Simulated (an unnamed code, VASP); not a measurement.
**One calculation of LiTlTe2, two programs**

```
Li Te Tl
1.0
     4.59800    0.00000    0.00000
     0.00000    4.59800    0.00000
     0.00000    0.00000    6.47346
Li Te Tl
1 2 1
Direct
  0.00000 0.00000 0.00000
  0.00000 0.50000 0.23092
  0.50000 0.00000 0.76908
  0.50000 0.50000 0.50000
```

Alike in both runs: task single point; functional PBE-based screened hybrid with a share of 0.05 of exact exchange and HFSCREEN = 0.2078; k mesh 4 × 4 × 2; no spin polarisation.

```csv
,VASP,unnamed code
version,VASP 6.6.1,unnamed code
potentials or method,"VASP PAW PBE potentials, release 64 (Li_sv, Te, Tl_d)",plane waves
plane-wave cutoff (eV),520,420
occupations,"gaussian, width 0.01 eV",fixed
valence electrons in the cell,28,48
```

```csv
,VASP,unnamed code,unnamed code less VASP
gap on the k mesh at the Fermi level (eV),0.26,0.27,+0.018
rms of the force components (eV/Å),0.047,0.048,+0.0012
```

VASP's potentials were made for PBE, not for PBE-based screened hybrid. VASP's potentials hold 28 valence electrons a cell and the unnamed code's 48, so a difference there can come from the potentials and not from the codes. The unnamed code's warnings: stress exchange threshold loose, stress scf threshold loose.

The k mesh is coarse, so the values compare programs but aren't converged. Neither program's run includes spin-orbit coupling. Noted on VASP's run: the cutoff is under 1.25 times that of the potentials, so the pressure is a little rough.

Cost of the runs:

|  | VASP | unnamed code |
| --- | --- | --- |
| wall time | not given | 39 s |
| run on | 1 core | 4 threads |
| processor | AMD EPYC 7R13 (Zen 3) | Arm Neoverse N1 |
| launch command | `mpirun -np 1 vasp_std > vasp.out` | `dft run input.yaml --threads 4 --pin off --max-ram 3686MiB --backend cpu --events-out ev --progress --plain --runs-dir out` |

Each run was timed once on a host shared with other jobs, which can slow it. A time includes anything else that the run computed. The unnamed code was a development build. These times show the scale of the cost.
